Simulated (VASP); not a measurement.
# Fe: single point with r2SCAN

The system is Fe.

```
Fe
1.0
     2.52494    0.00000    0.00000
    -1.26247    2.18666    0.00000
     0.00000    0.00000    4.40957
Fe
2
Direct
  0.33333 0.66667 0.25000
  0.66667 0.33333 0.75000
```

This isn't the form of Fe at room conditions, which is bcc.

- Program: VASP 6.6.1
- Task: single point
- Functional: r2SCAN
- Potentials or basis: VASP PAW PBE potentials, release 64 (Fe_sv)
- Cutoff: 760 eV
- k mesh: 6 × 6 × 4
- Occupations: gaussian, width 0.1 eV
- Spin: collinear spin, ferromagnetic start
- Starting moments: [3.94, 3.94] μB
- Dipole correction: no
- Further INCAR settings: ALGO = Normal; EDIFF = 1e-06; NBANDS = 27

The pressure is -0.9 GPa and the net moment is 5.53 μB per cell. The site moments are Fe +2.82 μB. The valence electrons inside the program's atomic spheres are Fe 13.72.

Stress tensor (GPa, compression positive):
```
-0.94  0.00  0.00
 0.00 -0.94  0.00
 0.00  0.00 -0.71
```

Levels at points of the mesh, in eV from the Fermi level:
Spin up:
```tsv
k point	band 17	band 18	band 19	band 20	band 21	band 22
(0.00, 0.00, 0.00)	-2.57	-1.77	-1.77	-1.12	4.73	21.60
(0.50, 0.00, 0.00)	-1.22	-1.13	1.04	3.07	8.48	9.13
(0.00, 0.00, 0.50)	-2.03	-2.03	-2.03	-2.03	12.28	12.28
(0.50, 0.00, 0.50)	-1.17	-1.17	1.29	1.29	6.75	6.75
```
Spin down:
```
           k point  band 10  band 11  band 12  band 13  band 14  band 15  band 16  band 17
(0.00, 0.00, 0.00)    -4.22    -1.55    -0.61     0.36     0.36     0.68     0.68     2.09
(0.50, 0.00, 0.00)    -3.00    -2.25    -1.68    -0.04     0.11     1.03     2.92     3.03
(0.00, 0.00, 0.50)    -7.20    -1.27    -1.27     0.42     0.42     0.42     0.42     2.71
(0.50, 0.00, 0.50)    -3.34    -1.67    -1.67     0.41     0.41     1.99     1.99     2.98
```

Wall time 76 s on 1 thread of AMD EPYC 9R45 96-Core Processor (Zen 5), with other jobs on the host, peak memory 0.17 GiB.

Caveat: the k points lie up to 0.48 Å⁻¹ apart; the PAW data sets were made with another functional, which shifts forces and pressure a little.
